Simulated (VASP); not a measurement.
# RuF2 (R-3m) in VASP: single point with r2SCAN+U

Aim: the single point of RuF2 with r2SCAN+U.

Everything below comes from runs of VASP 6.6.1. Logs are shortened: lines on timing, memory, paths and dates and some standing lists are left out, and cuts for length are marked.

## (1) The cell of the first run

Symmetry: R-3m, No. 166, trigonal system. The conventional cell has a = 2.953 Å, b = 2.953 Å, c = 13.393 Å, α = 90.00°, β = 90.00°, γ = 120.00°. Ru (site symmetry -3m) has 6 F at 2.02 Å within 2.7 Å. Within 3.0 Å of F (site symmetry 3m) lie 3 Ru at 2.02 Å and 12 F at 2.77 to 2.95 Å.

## (2) Single point, r2SCAN+U

POSCAR reads:

```
RuF2
1.0
    1.4766179400      0.8525257600      4.4643721500
   -1.4766179400      0.8525257600      4.4643721500
    0.0000000000     -1.7050515300      4.4643721500
Ru F
1 2
Direct
    0.0000000000      0.0000000000      0.0000000000
    0.2520000000      0.2520000000      0.2520000000
    0.7480000000      0.7480000000      0.7480000000
```

INCAR.step1 reads:

```
SYSTEM = RuF2
PREC     = Accurate       ! precision mode
ENCUT    = 770            ! plane-wave cutoff, eV
ISMEAR   = 0              ! smearing method
SIGMA    = 0.05           ! smearing width, eV
LREAL    = .False.        ! projectors in reciprocal space
LASPH    = .True.         ! aspherical terms in the spheres
NELM     = 200            ! most SCF steps
LMAXMIX  = 4              ! l up to which the mixer works
LDAU     = .True.         ! DFT+U
LDAUTYPE = 2            
LDAUL    = 2 -1           ! shell
LDAUU    = 4 0            ! U, eV
LDAUJ    = 0 0          
NBANDS   = 22             ! bands
GGA      = PE             ! functional
ALGO     = Normal         ! electronic algorithm
EDIFF    = 1E-5           ! SCF threshold, eV
LWAVE    = .True.         ! write WAVECAR
LCHARG   = .False.        ! write CHGCAR
GGA_COMPAT= .False.
```

INCAR.step2 reads:

```
SYSTEM = RuF2
PREC     = Accurate       ! precision mode
ENCUT    = 770            ! plane-wave cutoff, eV
EDIFF    = 1E-6           ! SCF threshold, eV
ISMEAR   = 0              ! smearing method
SIGMA    = 0.05           ! smearing width, eV
LREAL    = .False.        ! projectors in reciprocal space
LASPH    = .True.         ! aspherical terms in the spheres
NELM     = 200            ! most SCF steps
ALGO     = Normal         ! electronic algorithm
ISIF     = 2              ! what is computed and relaxed
LWAVE    = .False.        ! write WAVECAR
LCHARG   = .True.         ! write CHGCAR
LMAXMIX  = 4              ! l up to which the mixer works
LDAU     = .True.         ! DFT+U
LDAUTYPE = 2            
LDAUL    = 2 -1           ! shell
LDAUU    = 4 0            ! U, eV
LDAUJ    = 0 0          
LDAUPRINT= 1            
METAGGA  = R2SCAN         ! meta-GGA
LMIXTAU  = .True.       
LELF     = .True.         ! ELF
LVHAR    = .True.       
NBANDS   = 22             ! bands
ISTART   = 1            
GGA_COMPAT= .False.
```

KPOINTS reads:

```
regular mesh
0
Gamma
  7 7 7
  0 0 0
```

Potentials or basis: VASP PAW PBE potentials, release 64 (Ru_sv, F).

Command:

```sh
> cat potpaw_PBE.64/Ru_sv/POTCAR potpaw_PBE.64/F/POTCAR > POTCAR
> cp INCAR.step1 INCAR
> mpirun -np 1 vasp_std > vasp.out
> cp INCAR.step2 INCAR
> mpirun -np 1 vasp_std > vasp.out
```

OUTCAR:

```text
SYSTEM = RuF2
   PREC = Accurate
   ENCUT = 770
   EDIFF = 1E-6
   ISMEAR = 0
   LREAL = .False.
   LASPH = .True.
   NELM = 200
   ISIF = 2
   METAGGA = R2SCAN
   ISTART = 1

 ion  position               nearest neighbor table
   1  0.000  0.000  0.000-   3 2.02   2 2.02   3 2.02   3 2.02   2 2.02   2 2.02
   2  0.252  0.252  0.252-   1 2.02   1 2.02   1 2.02
   3  0.748  0.748  0.748-   1 2.02   1 2.02   1 2.02

  LATTYP: Found a trigonal (rhomboedric) cell.
 ALAT       =     4.7788931151
 COS(alpha) =     0.8090535270

  Lattice vectors:

 A1 = (   1.4766179400,   0.8525257600,   4.4643721500)
 A2 = (  -1.4766179400,   0.8525257600,   4.4643721500)
 A3 = (   0.0000000000,  -1.7050515300,   4.4643721500)

Analysis of symmetry for initial positions (statically):
=====================================================================
 Subroutine PRICEL returns:
 Original cell was already a primitive cell.

 Routine SETGRP: Setting up the symmetry group for a
 trigonal (rhombohedral) supercell.

 Subroutine GETGRP returns: Found 12 space group operations
 (whereof 12 operations were pure point group operations)
 out of a pool of 12 trial point group operations.

The static configuration has the point symmetry D_3d.

Analysis of symmetry for dynamics (positions and initial velocities):
=====================================================================
 Subroutine PRICEL returns:
 Original cell was already a primitive cell.

 Routine SETGRP: Setting up the symmetry group for a
 trigonal (rhombohedral) supercell.

 Subroutine GETGRP returns: Found 12 space group operations
 (whereof 12 operations were pure point group operations)
 out of a pool of 12 trial point group operations.

The dynamic configuration has the point symmetry D_3d.

 Subroutine INISYM returns: Found 12 space group operations
 (whereof 12 operations are pure point group operations),
 and found     1 'primitive' translations

----------------------------------------------------------------------------------------

                                     Primitive cell

  volume of cell :      33.7200

  direct lattice vectors                    reciprocal lattice vectors
     1.476617940  0.852525760  4.464372150     0.338611625  0.195497513  0.074665221
    -1.476617940  0.852525760  4.464372150    -0.338611625  0.195497513  0.074665221
     0.000000000 -1.705051530  4.464372150     0.000000000 -0.390995026  0.074665221

  length of vectors
     4.778893115  4.778893115  4.778893116     0.398060304  0.398060304  0.398060304

  position of ions in fractional coordinates (direct lattice)
     0.000000000  0.000000000  0.000000000
     0.252000000  0.252000000  0.252000000
     0.748000000  0.748000000  0.748000000

  ion indices of the primitive-cell ions
   primitive index   ion index
                 1           1
                 2           2
                 3           3

----------------------------------------------------------------------------------------

 KPOINTS: regular mesh

Automatic generation of k-mesh.
 Grid dimensions read from file:
 generate k-points for:    7    7    7

 Generating k-lattice:

  Cartesian coordinates                     Fractional coordinates (reciprocal lattice)
     0.048373089  0.027928216  0.010666460     0.142857143  0.000000000  0.000000000
    -0.048373089  0.027928216  0.010666460     0.000000000  0.142857143  0.000000000
     0.000000000 -0.055856432  0.010666460    -0.000000000 -0.000000000  0.142857143

  Length of vectors
     0.056865758  0.056865758  0.056865758

  Shift w.r.t. Gamma in fractional coordinates (k-lattice)
[... 40 lines left out ...]
   NGX,Y,Z   is equivalent  to a cutoff of  16.70, 16.70, 16.70 a.u.
   NGXF,Y,Z  is equivalent  to a cutoff of  33.40, 33.40, 33.40 a.u.
 SYSTEM =  RuF2
   PREC   = accura    normal or accurate (medium, high low for compatibility)
   ISTART =      1    job   : 0-new  1-cont  2-samecut
   ICHARG =      0    charge: 1-file 2-atom 10-const
   ISPIN  =      1    spin polarized calculation?
   LNONCOLLINEAR =      F non collinear calculations
   LSORBIT =      F    spin-orbit coupling
   LASPH  =      T    aspherical Exc in radial PAW
   ENCUT  =  770.0 eV  56.59 Ry    7.52 a.u.  10.81 10.81 10.81*2*pi/ulx,y,z
   NELM   =    200;   NELMIN=  2; NELMDL=  0     # of ELM steps
   EDIFF  = 0.1E-05   stopping-criterion for ELM
   LREAL  =      F    real-space projection
   EDIFFG = 0.1E-04   stopping-criterion for IOM
   NSW    =      0    number of steps for IOM
   IBRION =     -1    ionic relax: 0-MD 1-quasi-New 2-CG
   NFREE  =      0    steps in history (QN), initial steepest desc. (CG)
   ISIF   =      2    stress and relaxation
   ISYM   =      2    0-nonsym 1-usesym 2-fastsym
   POTIM  = 0.5000    time-step for ionic-motion
   TEBEG  =    0.0;   TEEND  =   0.0 temperature during run
   PSTRESS=    0.0 pullay stress
   NELECT =      30.0000    total number of electrons
   NUPDOWN=      -1.0000    fix difference up-down
   EMIN   =  10.00;   EMAX   =-10.00  energy-range for DOS
   EFERMI =   0.00;   METHOD = LEGACY
   ISMEAR =     0;   SIGMA  =   0.05  broadening in eV -4-tet -1-fermi 0-gaus
   EFERMI_NEDOS =   21; number of points for ismear=-14 and -15
   IALGO  =     38    algorithm
   IMIX   =      4    mixing-type and parameters
     AMIX     =   0.40;   BMIX     =  1.00
     AMIX_MAG =   1.60;   BMIX_MAG =  1.00
  volume/ion in A,a.u.               =      11.24        75.85
  Fermi-wavevector in a.u.,A,eV,Ry     =   1.574537  2.975443 33.731103  2.479166
  Thomas-Fermi vector in A             =   2.675656
   LORBIT       =      0    0 simple, 1 ext, 2 COOP (PROOUT), +10 PAW based schemes
 LDA+U is selected, type is set to LDAUTYPE =  2
   angular momentum for each species LDAUL =     2   -1
   U (eV)           for each species LDAUU =   4.0  0.0
   J (eV)           for each species LDAUJ =   0.0  0.0
   METAGGA = R2SCAN    functional components
   LHFCALC =     F    Hartree Fock is set to
   AEXX    =    0.0000 exact exchange contribution
   IVDW    =     0    specifies the selected vdW correction
   LEPSILON=     F    determine dielectric tensor
   LRPA    =     F    only Hartree local field effects (RPA)
 non-spin polarized calculation
 Gauss-broadening in eV      SIGMA  =   0.05
  energy-cutoff  :      770.00
  volume of cell :       33.72
 maximum number of plane-waves:      1659
 NGX is ok and might be reduce to    48

atom =   1  type =  1  l = 2

 onsite density matrix

spin component  1

  0.6103 -0.0000  0.0000 -0.3423  0.0000
 -0.0000  0.3691 -0.0000  0.0000 -0.3423
  0.0000 -0.0000  0.8579  0.0000 -0.0000
 -0.3423  0.0000  0.0000  0.3691 -0.0000
  0.0000 -0.3423 -0.0000 -0.0000  0.6103

spin component  2

  0.6103 -0.0000  0.0000 -0.3423  0.0000
 -0.0000  0.3691 -0.0000  0.0000 -0.3423
  0.0000 -0.0000  0.8579  0.0000 -0.0000
 -0.3423  0.0000  0.0000  0.3691 -0.0000
  0.0000 -0.3423 -0.0000 -0.0000  0.6103

 occupancies and eigenvectors

  o =  0.1268  v =  0.0000  0.8162  0.0000  0.0000  0.5778  0.0000  0.0000  0.0000  0.0000  0.0000      0.0000  0.0000  0.0000  0.0000  0.0000  0.0000  0.0000  0.0000  0.0000  0.0000
  o =  0.1268  v =  0.0000  0.0000  0.0000  0.0000  0.0000  0.0000  0.8162  0.0000  0.0000  0.5778      0.0000  0.0000  0.0000  0.0000  0.0000  0.0000  0.0000  0.0000  0.0000  0.0000
  o =  0.1268  v = -0.5778  0.0000  0.0000 -0.8162  0.0000  0.0000  0.0000  0.0000  0.0000  0.0000      0.0000  0.0000  0.0000  0.0000  0.0000  0.0000  0.0000  0.0000  0.0000  0.0000
  o =  0.1268  v =  0.0000  0.0000  0.0000  0.0000  0.0000 -0.5778  0.0000  0.0000 -0.8162  0.0000      0.0000  0.0000  0.0000  0.0000  0.0000  0.0000  0.0000  0.0000  0.0000  0.0000
  o =  0.8527  v =  0.0000  0.0000  0.0000  0.0000  0.0000 -0.0000  0.5778 -0.0000  0.0000 -0.8162      0.0000  0.0000  0.0000  0.0000  0.0000  0.0000  0.0000  0.0000  0.0000  0.0000
  o =  0.8527  v = -0.0000  0.5778 -0.0000  0.0000 -0.8162  0.0000  0.0000  0.0000  0.0000  0.0000      0.0000  0.0000  0.0000  0.0000  0.0000  0.0000  0.0000  0.0000  0.0000  0.0000
  o =  0.8527  v =  0.8162  0.0000 -0.0000 -0.5778 -0.0000  0.0000  0.0000  0.0000  0.0000  0.0000      0.0000  0.0000  0.0000  0.0000  0.0000  0.0000  0.0000  0.0000  0.0000  0.0000
  o =  0.8527  v =  0.0000  0.0000  0.0000  0.0000  0.0000  0.8162  0.0000 -0.0000 -0.5778 -0.0000      0.0000  0.0000  0.0000  0.0000  0.0000  0.0000  0.0000  0.0000  0.0000  0.0000
  o =  0.8579  v =  0.0000  0.0000  0.0000  0.0000  0.0000 -0.0000 -0.0000 -1.0000  0.0000  0.0000      0.0000  0.0000  0.0000  0.0000  0.0000  0.0000  0.0000  0.0000  0.0000  0.0000
  o =  0.8579  v = -0.0000 -0.0000 -1.0000  0.0000  0.0000  0.0000  0.0000  0.0000  0.0000  0.0000      0.0000  0.0000  0.0000  0.0000  0.0000  0.0000  0.0000  0.0000  0.0000  0.0000

 number of electron      29.9999998 magnetization

 Free energy of the ion-electron system (eV)
  ---------------------------------------------------
  ext. energy  EPLUGINS =         0.00000000
  ---------------------------------------------------
  free energy    TOTEN  =       -32.12322232 eV

  energy without entropy =      -32.12322232  energy(sigma->0) =      -32.12322232

 E-fermi :   6.5981     XC(G=0): -11.9637

 val. band max:        6.1357484172   @ k =  -0.1429   0.2857   0.1429
 cond. band min:       9.8163225418   @ k =   0.0000   0.0000   0.0000
 fundamental gap:      3.6805741246
 Fermi energy:         6.5980992846

 k-point     1 :       0.0000    0.0000    0.0000
  band No.  band energies     occupation
      1     -67.2582      2.00000
      2     -36.5708      2.00000
      3     -36.4776      2.00000
      4     -36.4776      2.00000
      5     -20.5291      2.00000
      6     -19.5991      2.00000
[... 589 lines left out ...]
     21      22.5431      0.00000
     22      23.6671      0.00000

 [... further k-points ...]

------------------------ aborting loop because EDIFF is reached ----------------------------------------

  FORCE on cell =-STRESS in cart. coord.  units (eV):
  Direction    XX          YY          ZZ          XY          YZ          ZX
  --------------------------------------------------------------------------------------
  -------------------------------------------------------------------------------------
  Total        8.0793750      8.0793750      4.0414779      0.0000000     -0.0000000      0.0000000
  in kB      383.8849227    383.8849211    192.0275308      0.0000000     -0.0000001      0.0000000
  external PRESSURE =     319.9324582 kB  Pullay stress =       0.0000000 kB

 VOLUME and BASIS-vectors are now :
 -----------------------------------------------------------------------------
  energy-cutoff  :      770.00
  volume of cell :       33.72
      direct lattice vectors                 reciprocal lattice vectors
     1.476617940  0.852525760  4.464372150     0.338611625  0.195497513  0.074665221
    -1.476617940  0.852525760  4.464372150    -0.338611625  0.195497513  0.074665221
     0.000000000 -1.705051530  4.464372150     0.000000000 -0.390995026  0.074665221

 POSITION                                       TOTAL-FORCE (eV/Angst)
 -----------------------------------------------------------------------------------
      0.00000      0.00000      0.00000         0.000000      0.000000      0.000000
      0.00000     -0.00000      3.37507         0.000000      0.000000     -1.745790
      0.00000     -0.00000     10.01805         0.000000     -0.000000      1.745790
 -----------------------------------------------------------------------------------
    total drift:                               -0.000000      0.000000     -0.000000

  FREE ENERGIE OF THE ION-ELECTRON SYSTEM (eV)
  ---------------------------------------------------
  free  energy   TOTEN  =       -32.1232223232 eV

  energy  without entropy=      -32.1232223232  energy(sigma->0) =      -32.12322232
```

Run time: 8.9 min. Hardware: 1 thread of AMD EPYC 7R13 (Zen 3), shared host; peak memory 0.34 GiB.

Results:

| Quantity | Value |
| --- | --- |
| Free energy | -32.1232 eV |
| Pressure | 32.0 GPa |
| Largest force | 1.746 eV/Å |
| Band gap on the k mesh | 3.68 eV (least direct gap 4.06 eV) |

Forces in eV/Å, atoms in the order of the input:
```
Ru   0.000  0.000  0.000
F    0.000  0.000 -1.746
F    0.000  0.000  1.746
```

Levels at points of the mesh, in eV from the valence-band top:
| k point | band 11 | band 12 | band 13 | band 14 | band 15 | band 16 | band 17 | band 18 | band 19 | band 20 |
| --- | --- | --- | --- | --- | --- | --- | --- | --- | --- | --- |
| (0.00, 0.00, 0.00) | -5.53 | -5.14 | -1.40 | -1.40 | -0.38 | 3.68 | 4.50 | 4.50 | 9.37 | 13.90 |

Eigenvalues of the final occupation matrices:
```tsv
site	spin	trace	eigenvalues
site 1 d	1	2.82	0.13 0.13 0.85 0.85 0.86
site 1 d	2	2.82	0.13 0.13 0.85 0.85 0.86
```

Caveat: the stress differs along the axes, from 19 to 38 GPa; the PAW data sets were made with another functional, which shifts forces and pressure a little. A k mesh can miss the band edges.
